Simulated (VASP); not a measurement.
WS2: relaxation of cell and atoms with LDA

WS2, a slab with vacuum:

```
W S
1.0
     3.18746    0.00000    0.00000
    -1.59373    2.76042    0.00000
     0.00000    0.00000   30.83257
W S
1 2
Direct
  0.33333 0.66667 0.29190
  0.66667 0.33333 0.34286
  0.66667 0.33333 0.24094
```

| Item | Value |
| --- | --- |
| Program | VASP 6.6.1 |
| Task | relaxation of cell and atoms |
| Functional | LDA |
| Potentials or basis | VASP PAW LDA potentials, release 64 (W_sv, S) |
| Cutoff | 600 eV |
| k mesh | 12 × 12 × 1 |
| Occupations | fermi-dirac, width 0.02 eV |
| Spin | no spin polarisation |
| Dipole correction | yes |
| Further INCAR settings | ALGO = Normal; EDIFF = 1e-06; IBRION = 2; EDIFFG = -0.005; NSW = 80; ISIF = 3 |

```yaml
Relaxed_cell: a = 3.129 Å, b = 3.129 Å, c = 30.705 Å, α = 90.00°, β = 90.00°, γ = 120.00°
Space_group_after_relaxing_to_0.1_Å: P-6m2 (No. 187)
Energy_gained_by_relaxing: 18.0 meV/atom
Ionic_steps: 6
Band_gap_on_the_k_mesh: 1.99 eV
```

Forces on the atoms (eV/Å):
```
W    0.000  0.000  0.000
S    0.000  0.000 -0.002
S    0.000  0.000  0.002
```

The path:
```tsv
step	energy change (eV)	largest force (eV/Å)	pressure (GPa)	volume (Å³)
1	0.0000	0.6104	-1.37	271.29
2	0.2058	2.2694	3.79	241.98
3	-0.0493	0.1577	-0.07	261.85
4	-0.0493	0.1781	-0.04	261.61
5	-0.0539	0.0245	0.00	260.11
6	-0.0539	0.0020	-0.01	260.28
```

Final structure:
```yaml
crystal:
  lattice:
    - [3.12863, 0.00000, 0.00000]
    - [-1.56431, 2.70947, 0.00000]
    - [0.00000, 0.00000, 30.70467]
  atoms:
    - { symbol: W, position: [0.33333, 0.66667, 0.29190] }
    - { symbol: S, position: [0.66667, 0.33333, 0.34276] }
    - { symbol: S, position: [0.66667, 0.33333, 0.24104] }
```

Levels at points of the mesh, in eV from the valence-band top:
| k point | band 11 | band 12 | band 13 | band 14 | band 15 | band 16 |
| --- | --- | --- | --- | --- | --- | --- |
| (0.00, 0.00, 0.00) | -1.56 | -1.56 | -0.16 | 3.05 | 3.05 | 3.24 |
| (0.50, 0.00, 0.00) | -2.16 | -1.12 | -0.92 | 3.06 | 3.47 | 4.11 |

It took 9.1 min on 1 thread of Intel(R) Xeon(R) Platinum 8559C (Emerald Rapids), with other jobs on the host, peak memory 0.41 GiB.

Caveat: the relaxation moved the vacuum too, so the length across it says nothing of the material; spin-orbit coupling is left out, which moves the levels of the heavy elements.
